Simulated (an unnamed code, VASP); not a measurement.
## One calculation of Ca, two programs

```
Ca
1.0
     0.00000    2.67145    2.67145
     2.67145    0.00000    2.67145
     2.67145    2.67145    0.00000
Ca
1
Cartesian
  0.0000 0.0000 0.0000
```

Alike in both runs: task single point; functional LDA; k mesh 11 × 11 × 11; occupations fermi-dirac, width 0.1 eV; no spin polarisation.

|  | VASP | unnamed code |
| --- | --- | --- |
| version | VASP 6.6.1 | unnamed code |
| potentials or method | VASP PAW LDA potentials, release 64 (Ca_sv), cutoff 520 eV | plane waves (420 eV) with PAW, scalar-relativistic |
| valence electrons in the cell | 10 | 10 |

|  | VASP | unnamed code | unnamed code less VASP |
| --- | --- | --- | --- |
| pressure (GPa) | 0.0 | 0.0 | -0.01 |

LDA's correlation is that of Perdew and Zunger in VASP and of Perdew and Wang (1992) in the unnamed code.

Run times:

|  | VASP | unnamed code |
| --- | --- | --- |
| wall time | not given | 0.35 s |
| run on | 1 core | 2 threads |
| processor | Intel Xeon Platinum 8259CL (Skylake/Cascade Lake) | Intel Xeon 6975P-C (Granite Rapids) |
| launch command | `mpirun -np 1 vasp_std > vasp.out` | `dft run input.yaml --threads 2 --pin off --max-ram 5120MiB --backend cpu --events-out ev --progress --plain --runs-dir out` |

Each time is that of a single run on a shared host, so it is rough. A time includes anything else that the run computed. The unnamed code was a development build.
